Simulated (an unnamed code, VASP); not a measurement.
**One calculation of Fe2Ge, two programs**

The input INCAR:

```
SYSTEM = Fe2Ge
PREC     = Accurate       ! precision mode
ENCUT    = 600            ! plane-wave cutoff, eV
EDIFF    = 1E-7           ! SCF threshold, eV
ISMEAR   = -1             ! smearing method
SIGMA    = 0.15           ! smearing width, eV
LREAL    = .False.        ! projectors in reciprocal space
LASPH    = .True.         ! aspherical terms in the spheres
NELM     = 150            ! most SCF steps
ALGO     = Normal         ! electronic algorithm
ISIF     = 3              ! what is computed and relaxed
LWAVE    = .False.        ! write WAVECAR
LCHARG   = .False.        ! write CHGCAR
ISPIN    = 2              ! spin polarisation
MAGMOM   = 3.5 3.5 3.5 3.5 0 0 ! initial moments
LORBIT   = 11             ! projections on sites
LMAXMIX  = 4              ! l up to which the mixer works
GGA      = PS             ! functional
IVDW     = 12             ! dispersion correction
IBRION   = 2              ! ionic algorithm
NSW      = 60             ! ionic steps
EDIFFG   = -0.05          ! ionic threshold
```

KPOINTS

```
regular mesh
0
Gamma
  7 7 5
  0 0 0
```

The input POSCAR:

```
Fe2Ge
1.0
    4.1328680000      0.0000000000      0.0000000000
   -2.0664340000      3.5791690000      0.0000000000
    0.0000000000      0.0000000000      5.0087520000
Fe Ge
4 2
Direct
    0.0000000000      0.0000000000      0.0000000000
    0.0000000000      0.0000000000      0.5000000000
    0.6666666667      0.3333333333      0.7500000000
    0.3333333333      0.6666666667      0.2500000000
    0.6666666667      0.3333333333      0.2500000000
    0.3333333333      0.6666666667      0.7500000000
```

Input for the unnamed code:

```yaml
crystal:
  lattice:
    - [4.132868, 0.0, 0.0]
    - [-2.066434, 3.579169, 0.0]
    - [0.0, 0.0, 5.008752]
  atoms:
    - { symbol: Fe, position: [0.0, 0.0, 0.0], spin: 3.5 }
    - { symbol: Fe, position: [0.0, 0.0, 0.5], spin: 3.5 }
    - { symbol: Fe, position: [0.6666666666666666, 0.3333333333333333, 0.75], spin: 3.5 }
    - { symbol: Fe, position: [0.3333333333333333, 0.6666666666666666, 0.25], spin: 3.5 }
    - { symbol: Ge, position: [0.6666666666666666, 0.3333333333333333, 0.25], spin: 0.0 }
    - { symbol: Ge, position: [0.3333333333333333, 0.6666666666666666, 0.75], spin: 0.0 }
basis:
  ecutwfc: 420.0
kpoints:
  mp_grid:
    grid: [7, 7, 5]
hamiltonian:
  xc: pbesol
  dispersion: d3bj
magnetization:
  spin_polarized: true
scf:
  occupations:
    method: fermi_dirac
    width: 0.15
relax:
  f_tol: 0.05
  max_steps: 40
  cell: {}
```

Alike in both runs: task relaxation of cell and atoms; functional PBEsol; dispersion D3(BJ); k mesh 7 × 7 × 5; occupations fermi-dirac, width 0.15 eV; collinear spin.

```csv
,VASP,unnamed code
version,VASP 6.6.1,unnamed code
potentials or method,"VASP PAW PBE potentials, release 64 (Fe, Ge_d), cutoff 600 eV","plane waves, PAW"
valence electrons in the cell,60,92
```

```csv
,VASP,unnamed code,unnamed code less VASP
net moment per atom (μB),1.06,1.05,-0.005
size of the moment on the site where the two differ most (μB),1.12,1.09,-0.026
relaxed volume (Å³/atom),11.34,11.33,-0.017
relaxed length of the cell vector where the two differ most in proportion (Å),4.871,4.861,-0.0099
```

VASP's potentials were made for PBE, not for PBEsol. Site moments also hang on the region over which each program counts them. VASP's potentials hold 60 valence electrons a cell and the unnamed code's 92, so a difference there can come from the potentials and not from the codes.
